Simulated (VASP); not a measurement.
# Zr (Fd-3m) in VASP: notebook

Zr is run at these levels: PBE; tasks: single point.

Everything below comes from runs of VASP 6.6.1. Logs are shortened: lines on timing, memory, paths and dates and some standing lists are left out, and cuts for length are marked.

### Step 1. The cell of the first run

The structure is cubic, space group Fd-3m (No. 227). The conventional cell has a = 6.192 Å, b = 6.192 Å, c = 6.192 Å, α = 90.00°, β = 90.00°, γ = 90.00°. Within 3.5 Å of Zr (site symmetry -43m) lie 4 Zr at 2.68 Å.

### Step 2. Single point, PBE (volume scaled by 0.96)

File INCAR:

```
PREC = Accurate ; ENCUT = 520
EDIFF = 1E-6 ; ISMEAR = -1
SIGMA = 0.05 ; LREAL = False
LASPH = True ; NELM = 100
ALGO = Normal ; ISIF = 2
LWAVE = False ; LCHARG = True
GGA = PE ; LELF = True
LVHAR = True ; NBANDS = 19
```

File KPOINTS:

```
regular mesh
0
Gamma
  10 10 10
```

File POSCAR:

```
Zr
1.0
    0.0000000000      3.0962301534      3.0962301534
    3.0962301534      0.0000000000      3.0962301534
    3.0962301534      3.0962301534      0.0000000000
Zr
2
Direct
    0.0000000000      0.0000000000      0.0000000000
    0.2500000000      0.2500000000      0.2500000000
```

Potentials or basis: VASP PAW PBE potentials, release 64 (Zr_sv).

The run is started by

```console
$ cat potpaw_PBE.64/Zr_sv/POTCAR > POTCAR
$ mpirun -np 1 vasp_std > vasp.out
```

OUTCAR:

```text
PREC = Accurate
   ENCUT = 520
   EDIFF = 1E-6
   ISMEAR = -1
   LREAL = False
   LASPH = True
   NELM = 100
   ISIF = 2
   GGA = PE

 ion  position               nearest neighbor table
   1  0.000  0.000  0.000-   2 2.68   2 2.68   2 2.68   2 2.68
   2  0.250  0.250  0.250-   1 2.68   1 2.68   1 2.68   1 2.68

  LATTYP: Found a face centered cubic cell.
 ALAT       =     6.1924603068

  Lattice vectors:

 A1 = (   0.0000000000,   3.0962301534,   3.0962301534)
 A2 = (   3.0962301534,   0.0000000000,   3.0962301534)
 A3 = (   3.0962301534,   3.0962301534,   0.0000000000)

Analysis of symmetry for initial positions (statically):
=====================================================================
 Subroutine PRICEL returns:
 Original cell was already a primitive cell.

 Routine SETGRP: Setting up the symmetry group for a
 face centered cubic supercell.

 Subroutine GETGRP returns: Found 48 space group operations
 (whereof 24 operations were pure point group operations)
 out of a pool of 48 trial point group operations.

The static configuration has the point symmetry T_d .
 The point group associated with its full space group is O_h .

Analysis of symmetry for dynamics (positions and initial velocities):
=====================================================================
 Subroutine PRICEL returns:
 Original cell was already a primitive cell.

 Routine SETGRP: Setting up the symmetry group for a
 face centered cubic supercell.

 Subroutine GETGRP returns: Found 48 space group operations
 (whereof 24 operations were pure point group operations)
 out of a pool of 48 trial point group operations.

The dynamic configuration has the point symmetry T_d .
 The point group associated with its full space group is O_h .

 Subroutine INISYM returns: Found 48 space group operations
 (whereof 24 operations are pure point group operations),
 and found     1 'primitive' translations

----------------------------------------------------------------------------------------

                                     Primitive cell

  volume of cell :      59.3649

  direct lattice vectors                    reciprocal lattice vectors
     0.000000000  3.096230153  3.096230153    -0.161486703  0.161486703  0.161486703
     3.096230153  0.000000000  3.096230153     0.161486703 -0.161486703  0.161486703
     3.096230153  3.096230153  0.000000000     0.161486703  0.161486703 -0.161486703

  length of vectors
     4.378730675  4.378730675  4.378730675     0.279703175  0.279703175  0.279703175

  position of ions in fractional coordinates (direct lattice)
     0.000000000  0.000000000  0.000000000
     0.250000000  0.250000000  0.250000000

  ion indices of the primitive-cell ions
   primitive index   ion index
                 1           1
                 2           2

----------------------------------------------------------------------------------------

 KPOINTS: regular mesh

Automatic generation of k-mesh.
 Grid dimensions read from file:
 generate k-points for:   10   10   10

 Generating k-lattice:

  Cartesian coordinates                     Fractional coordinates (reciprocal lattice)
    -0.016148670  0.016148670  0.016148670     0.100000000  0.000000000  0.000000000
     0.016148670 -0.016148670  0.016148670     0.000000000  0.100000000  0.000000000
     0.016148670  0.016148670 -0.016148670     0.000000000  0.000000000  0.100000000

  Length of vectors
     0.027970317  0.027970317  0.027970317

  Shift w.r.t. Gamma in fractional coordinates (k-lattice)
     0.000000000  0.000000000  0.000000000

 Subroutine IBZKPT returns following result:
 ===========================================

 Found     47 irreducible k-points:

 Following reciprocal coordinates:
            Coordinates               Weight
  0.000000  0.000000  0.000000      1.000000
  0.100000  0.000000  0.000000      8.000000
  0.200000  0.000000  0.000000      8.000000
  0.300000  0.000000  0.000000      8.000000
  0.400000  0.000000  0.000000      8.000000
  0.500000  0.000000  0.000000      4.000000
[... 16 lines left out ...]
  0.300000  0.300000  0.000000      6.000000
  0.400000  0.300000  0.000000     24.000000
 [... further k-points ...]
   k-points           NKPTS =     47   k-points in BZ     NKDIM =     47   number of bands    NBANDS=     19
   number of dos      NEDOS =    301   number of ions     NIONS =      2
   total plane-waves  NPLWV =  46656
   dimension x,y,z NGX =    36 NGY =   36 NGZ =   36
   dimension x,y,z NGXF=    72 NGYF=   72 NGZF=   72
   ions per type =               2
   NGX,Y,Z   is equivalent  to a cutoff of  13.67, 13.67, 13.67 a.u.
   NGXF,Y,Z  is equivalent  to a cutoff of  27.34, 27.34, 27.34 a.u.
 SYSTEM =  unknown system
   PREC   = accura    normal or accurate (medium, high low for compatibility)
   ISTART =      0    job   : 0-new  1-cont  2-samecut
   ICHARG =      2    charge: 1-file 2-atom 10-const
   ISPIN  =      1    spin polarized calculation?
   LNONCOLLINEAR =      F non collinear calculations
   LSORBIT =      F    spin-orbit coupling
   LASPH  =      T    aspherical Exc in radial PAW
   ENCUT  =  520.0 eV  38.22 Ry    6.18 a.u.   8.14  8.14  8.14*2*pi/ulx,y,z
   NELM   =    100;   NELMIN=  2; NELMDL= -5     # of ELM steps
   EDIFF  = 0.1E-05   stopping-criterion for ELM
   LREAL  =      F    real-space projection
   EDIFFG = 0.1E-04   stopping-criterion for IOM
   NSW    =      0    number of steps for IOM
   IBRION =     -1    ionic relax: 0-MD 1-quasi-New 2-CG
   NFREE  =      0    steps in history (QN), initial steepest desc. (CG)
   ISIF   =      2    stress and relaxation
   ISYM   =      2    0-nonsym 1-usesym 2-fastsym
   POTIM  = 0.5000    time-step for ionic-motion
   TEBEG  =    0.0;   TEEND  =   0.0 temperature during run
   PSTRESS=    0.0 pullay stress
   NELECT =      24.0000    total number of electrons
   NUPDOWN=      -1.0000    fix difference up-down
   EMIN   =  10.00;   EMAX   =-10.00  energy-range for DOS
   EFERMI =   0.00;   METHOD = LEGACY
   ISMEAR =    -1;   SIGMA  =   0.05  broadening in eV -4-tet -1-fermi 0-gaus
   EFERMI_NEDOS =   21; number of points for ismear=-14 and -15
   IALGO  =     38    algorithm
   IMIX   =      4    mixing-type and parameters
     AMIX     =   0.40;   BMIX     =  1.00
     AMIX_MAG =   1.60;   BMIX_MAG =  1.00
  volume/ion in A,a.u.               =      29.68       200.31
  Fermi-wavevector in a.u.,A,eV,Ry     =   1.210511  2.287534 19.937113  1.465336
  Thomas-Fermi vector in A             =   2.346055
   LORBIT       =      0    0 simple, 1 ext, 2 COOP (PROOUT), +10 PAW based schemes
   GGA     = PE    functional components
   LHFCALC =     F    Hartree Fock is set to
   AEXX    =    0.0000 exact exchange contribution
   IVDW    =     0    specifies the selected vdW correction
   LEPSILON=     F    determine dielectric tensor
   LRPA    =     F    only Hartree local field effects (RPA)
 non-spin polarized calculation
  energy-cutoff  :      520.00
  volume of cell :       59.36
 maximum number of plane-waves:      1639
 NGX is ok and might be reduce to    36
   NGX = 17   NGY = 17   NGZ = 17

 number of electron      24.0000000 magnetization

 Free energy of the ion-electron system (eV)
  ---------------------------------------------------
  ext. energy  EPLUGINS =         0.00000000
  ---------------------------------------------------
  free energy    TOTEN  =       -12.23669386 eV

  energy without entropy =      -12.19740532  energy(sigma->0) =      -12.21704959

 E-fermi :   5.9384     XC(G=0):  -9.7025

 val. band max:        5.9338408616   @ k =  -0.4000   0.4000   0.0000
 cond. band min:       5.9427647403   @ k =  -0.3000   0.5000   0.2000
 fundamental gap:      0.0089238787
 Fermi energy:         5.9384171674

 k-point     1 :       0.0000    0.0000    0.0000
  band No.  band energies     occupation
      1     -42.9654      2.00000
      2     -42.3166      2.00000
      3     -21.3295      2.00000
      4     -21.3295      2.00000
      5     -21.3295      2.00000
      6     -20.2466      2.00000
[... 11 lines left out ...]
     18      11.6179      0.00000
     19      11.6179      0.00000

 k-point     2 :       0.1000    0.0000    0.0000
  band No.  band energies     occupation
      1     -42.9540      2.00000
      2     -42.3289      2.00000
      3     -21.3434      2.00000
      4     -21.3434      2.00000
      5     -21.3294      2.00000
      6     -20.2467      2.00000
[... 11 lines left out ...]
     18      11.5814      0.00000
     19      11.5814      0.00000

 k-point     3 :       0.2000    0.0000    0.0000
  band No.  band energies     occupation
      1     -42.9218      2.00000
      2     -42.3635      2.00000
      3     -21.3779      2.00000
      4     -21.3779      2.00000
      5     -21.3301      2.00000
      6     -20.2460      2.00000
[... 11 lines left out ...]
     18      11.4611      0.00000
     19      11.4611      0.00000

 k-point     4 :       0.3000    0.0000    0.0000
  band No.  band energies     occupation
      1     -42.8755      2.00000
      2     -42.4128      2.00000
      3     -21.4178      2.00000
      4     -21.4178      2.00000
      5     -21.3326      2.00000
      6     -20.2431      2.00000
[... 11 lines left out ...]
     18      11.2279      0.00000
     19      11.2279      0.00000

 k-point     5 :       0.4000    0.0000    0.0000
  band No.  band energies     occupation
      1     -42.8291      2.00000
      2     -42.4616      2.00000
      3     -21.4481      2.00000
      4     -21.4481      2.00000
      5     -21.3358      2.00000
      6     -20.2391      2.00000
[... 11 lines left out ...]
     18      10.8856      0.00000
     19      10.8856      0.00000
[... 334 lines left out ...]
      2     -42.4838      2.00000
      3     -21.5639      2.00000
      4     -21.4595      2.00000
      5     -21.1748      2.00000
      6     -20.3951      2.00000
[... 11 lines left out ...]
     18       9.6335      0.00000
     19      11.6613      0.00000

 k-point    22 :      -0.2000    0.2000    0.0000
  band No.  band energies     occupation
      1     -42.8568      2.00000
      2     -42.4325      2.00000
      3     -21.5149      2.00000
      4     -21.4193      2.00000
      5     -21.2325      2.00000
      6     -20.3398      2.00000
[... 11 lines left out ...]
     18      10.2560      0.00000
     19      11.8018      0.00000

 k-point    23 :       0.3000    0.3000    0.0000
  band No.  band energies     occupation
      1     -42.8357      2.00000
      2     -42.4547      2.00000
      3     -21.5120      2.00000
      4     -21.5120      2.00000
      5     -21.1094      2.00000
      6     -20.4803      2.00000
[... 11 lines left out ...]
     18       9.7349      0.00000
     19      11.7584      0.00000

 k-point    24 :       0.4000    0.3000    0.0000
  band No.  band energies     occupation
      1     -42.7899      2.00000
      2     -42.5024      2.00000
      3     -21.5516      2.00000
      4     -21.5403      2.00000
      5     -21.0443      2.00000
      6     -20.5444      2.00000
[... 11 lines left out ...]
     18       9.5386      0.00000
     19      11.6129      0.00000

 [... further k-points ...]

------------------------ aborting loop because EDIFF is reached ----------------------------------------

  FORCE on cell =-STRESS in cart. coord.  units (eV):
  Direction    XX          YY          ZZ          XY          YZ          ZX
  --------------------------------------------------------------------------------------
  -------------------------------------------------------------------------------------
  Total        0.6414391      0.6414391      0.6414391      0.0000000      0.0000000     -0.0000000
  in kB       17.3115633     17.3115633     17.3115633      0.0000000      0.0000000     -0.0000000
  external PRESSURE =      17.3115633 kB  Pullay stress =       0.0000000 kB

 VOLUME and BASIS-vectors are now :
 -----------------------------------------------------------------------------
  energy-cutoff  :      520.00
  volume of cell :       59.36
      direct lattice vectors                 reciprocal lattice vectors
     0.000000000  3.096230153  3.096230153    -0.161486703  0.161486703  0.161486703
     3.096230153  0.000000000  3.096230153     0.161486703 -0.161486703  0.161486703
     3.096230153  3.096230153  0.000000000     0.161486703  0.161486703 -0.161486703

 POSITION                                       TOTAL-FORCE (eV/Angst)
 -----------------------------------------------------------------------------------
      0.00000      0.00000      0.00000         0.000000      0.000000      0.000000
      1.54812      1.54812      1.54812        -0.000000     -0.000000     -0.000000
 -----------------------------------------------------------------------------------
    total drift:                                0.000000      0.000000      0.000000

  FREE ENERGIE OF THE ION-ELECTRON SYSTEM (eV)
  ---------------------------------------------------
  free  energy   TOTEN  =       -12.2366938579 eV

  energy  without entropy=      -12.1974053246  energy(sigma->0) =      -12.21704959
```

Run time: 60 s. Hardware: 1 thread of Intel Xeon 6975P-C, shared host; peak memory 0.22 GiB.

What came out:

```yaml
Free_energy: -12.2367 eV
Pressure: 1.7 GPa
Band_gap_on_the_k_mesh: zero (band 12 reaches 6.01 eV, above the bottom of band 13 at 5.77 eV)
```

Caveat: the cell differs from its parent crystal (volume scaled by 0.96).

### Step 3. Single point, PBE (volume scaled by 0.98)

File INCAR:

```
SYSTEM = Zr
PREC = Accurate
ENCUT = 520
EDIFF = 1E-6
ISMEAR = -1
SIGMA = 0.05
LREAL = .False.
LASPH = .True.
NELM = 80
ALGO = Normal
ISIF = 2
LWAVE = .False.
LCHARG = .True.
GGA = PE
LELF = .True.
LVHAR = .True.
NBANDS = 19
```

File KPOINTS:

```
Automatic mesh
0
Gamma
  10 10 10
  0 0 0
```

File POSCAR:

```
Zr
1.0
    0.0000000000      3.1175841396      3.1175841396
    3.1175841396      0.0000000000      3.1175841396
    3.1175841396      3.1175841396      0.0000000000
Zr
2
Direct
    0.0000000000      0.0000000000      0.0000000000
    0.2500000000      0.2500000000      0.2500000000
```

Potentials or basis: VASP PAW PBE potentials, release 64 (Zr_sv).

The run is started by

```console
$ cat potpaw_PBE.64/Zr_sv/POTCAR > POTCAR
$ mpirun -np 1 vasp_std > vasp.out
```

Wall time 61 s (1 thread of Intel Xeon 6975P-C, shared host); peak memory 0.22 GiB.

It converged, with:

| Property | Result |
| --- | --- |
| Free energy | -12.2472 eV |
| Pressure | 0.9 GPa |
| Band gap on the k mesh | zero (band 12 reaches 5.83 eV, above the bottom of band 13 at 5.61 eV) |

Levels at points of the mesh, in eV from the Fermi level:
```
           k point  band 10  band 11  band 12  band 13  band 14  band 15
(0.00, 0.00, 0.00)    -0.86    -0.86     0.00     0.00     0.00     2.15
(0.50, 0.00, 0.00)    -1.14    -0.75    -0.75    -0.15    -0.15     0.77
(0.50, 0.50, 0.00)    -1.83    -0.08    -0.08     0.38     0.38     1.73
```

Caveat: the cell differs from its parent crystal (volume scaled by 0.98).

### Step 4. Single point, PBE

This run uses another cell than the first one, of 30.92 Å³/atom, 1.042 times its volume.

Edit INCAR of step 3 so:

```diff
@@ -12,6 +12,4 @@
 LWAVE = .False.
-LCHARG = .True.
+LCHARG = .False.
 GGA = PE
-LELF = .True.
-LVHAR = .True.
 NBANDS = 19
```

File KPOINTS:

```
regular mesh
0
Gamma
  10 10 10
  0 0 0
```

File POSCAR:

```
Zr
1.0
    0.0000000000      3.1386495363      3.1386495363
    3.1386495363      0.0000000000      3.1386495363
    3.1386495363      3.1386495363      0.0000000000
Zr
2
Direct
    0.0000000000      0.0000000000      0.0000000000
    0.2500000000      0.2500000000      0.2500000000
```

The run is started by

```console
$ cat potpaw_PBE.64/Zr_sv/POTCAR > POTCAR
$ mpirun -np 1 vasp_std > vasp.out
```

Run time: 66 s. Hardware: 1 thread of Intel Xeon 6975P-C, shared host; peak memory 0.22 GiB.

It converged, with:

```
Free energy            : -12.2513 eV
Pressure               : 0.1 GPa
Band gap on the k mesh : zero (band 12 reaches 5.65 eV, above the bottom of band 13 at 5.44 eV)
```

Levels at points of the mesh, in eV from the Fermi level:
```tsv
k point	band 8	band 9	band 10	band 11	band 12	band 13	band 14	band 15	band 16	band 17
(0.00, 0.00, 0.00)	-26.26	-4.07	-0.82	-0.82	0.00	0.00	0.00	2.11	2.11	2.11
(0.50, 0.00, 0.00)	-26.13	-1.67	-1.09	-0.71	-0.71	-0.14	-0.14	0.71	3.17	3.17
(0.50, 0.50, 0.00)	-26.00	-1.77	-1.77	-0.06	-0.06	0.31	0.31	1.72	1.72	4.39
```

### Step 5. Single point, PBE (volume scaled by 1.02)

File INCAR:

```
SYSTEM = Zr
PREC = Accurate ; ENCUT = 520
EDIFF = 1E-6 ; ISMEAR = -1
SIGMA = 0.05 ; LREAL = .False.
LASPH = .True. ; NELM = 80
ALGO = Normal ; ISIF = 2
LWAVE = .False. ; LCHARG = .True.
GGA = PE ; LELF = .True.
LVHAR = .True. ; NBANDS = 19
```

KPOINTS is that of step 4.

File POSCAR:

```
Zr
1.0
    0.0000000000      3.1594359006      3.1594359006
    3.1594359006      0.0000000000      3.1594359006
    3.1594359006      3.1594359006      0.0000000000
Zr
2
Direct
    0.0000000000      0.0000000000      0.0000000000
    0.2500000000      0.2500000000      0.2500000000
```

The run is started by

```console
$ cat potpaw_PBE.64/Zr_sv/POTCAR > POTCAR
$ mpirun -np 1 vasp_std > vasp.out
```

Run time: 61 s. Hardware: 1 thread of Intel Xeon 6975P-C, shared host; peak memory 0.22 GiB.

Results (log left out):

| Property | Result |
| --- | --- |
| Free energy | -12.2494 eV |
| Pressure | -0.7 GPa |
| Band gap on the k mesh | zero (band 12 reaches 5.48 eV, above the bottom of band 13 at 5.29 eV) |

Levels at points of the mesh, in eV from the Fermi level:
```csv
k point,band 8,band 9,band 10,band 11,band 12,band 13,band 14,band 15,band 16,band 17
"(0.00, 0.00, 0.00)",-26.30,-4.05,-0.78,-0.78,-0.01,-0.01,-0.01,2.06,2.06,2.06
"(0.50, 0.00, 0.00)",-26.18,-1.69,-1.05,-0.68,-0.68,-0.13,-0.13,0.65,3.10,3.10
"(0.50, 0.50, 0.00)",-26.06,-1.71,-1.71,-0.05,-0.05,0.24,0.24,1.71,1.71,4.30
```

Caveat: the cell differs from its parent crystal (volume scaled by 1.02).

(Continued in part 2 of 2.)
